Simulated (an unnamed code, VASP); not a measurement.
Two plane-wave programs on Mg8HO8

```
Mg O H
1.0
     0.00000    3.87600    3.87600
     3.87600    0.00000    3.87600
     3.87600    3.87600    0.00000
Mg O H
8 8 1
Direct
  0.99865 0.99902 0.00351
  0.99886 0.99923 0.49991
  0.99774 0.50060 0.00125
  0.99877 0.50246 0.49983
  0.50021 0.99821 0.00123
  0.50153 0.99933 0.50001
  0.50023 0.50057 0.00123
  0.50023 0.50060 0.49877
  0.25460 0.25505 0.23553
  0.25475 0.25523 0.75589
  0.24917 0.75015 0.25078
  0.25473 0.73445 0.75586
  0.74972 0.24953 0.25080
  0.73385 0.25524 0.75592
  0.74969 0.75018 0.25079
  0.74969 0.75015 0.75024
  0.12342 0.12496 0.62744
```

Alike in both runs: functional LDA; k mesh 2 × 2 × 2; occupations fermi-dirac, width 0.05 eV; collinear spin.

The unnamed code relaxed the structure, and its values are those at the end. VASP's run is a single point on that final structure, the one shown.

|  | VASP | unnamed code |
| --- | --- | --- |
| version | VASP 6.6.1 | unnamed code |
| potentials or method | VASP PAW LDA potentials, release 64 (Mg, O, H), cutoff 520 eV | scalar-relativistic, plane waves, PAW |
| valence electrons in the cell | 65 | 129 |

|  | VASP | unnamed code | unnamed code less VASP |
| --- | --- | --- | --- |
| rms of the force components (eV/Å) | 0.035 | 0.031 | -0.0040 |
| net moment per atom (μB) | 0.04 | 0.04 | 0.000 |
| size of the moment on the site where the two differ most (μB) | 0.23 | 0.31 | +0.080 |

LDA's correlation is that of Perdew and Zunger in VASP and of Perdew and Wang (1992) in the unnamed code. Site moments also hang on the region over which each program counts them. VASP's potentials hold 65 valence electrons a cell and the unnamed code's 129, so a difference there can come from the potentials and not from the codes.

The k mesh is coarse, so the values compare programs but aren't converged.

How long it took:

- unnamed code: 24 s of wall time on 1 thread of an AMD EPYC 7R43 (Zen 3), started by `dft run input.yaml --threads 1 --pin off --max-ram 3072MiB --backend cpu --events-out ev --progress --plain --runs-dir out`.

Each run was timed once on a host shared with other jobs, which can slow it. The unnamed code's time covers its whole relaxation, of 4 steps. The unnamed code was a development build. These times show the scale of the cost.
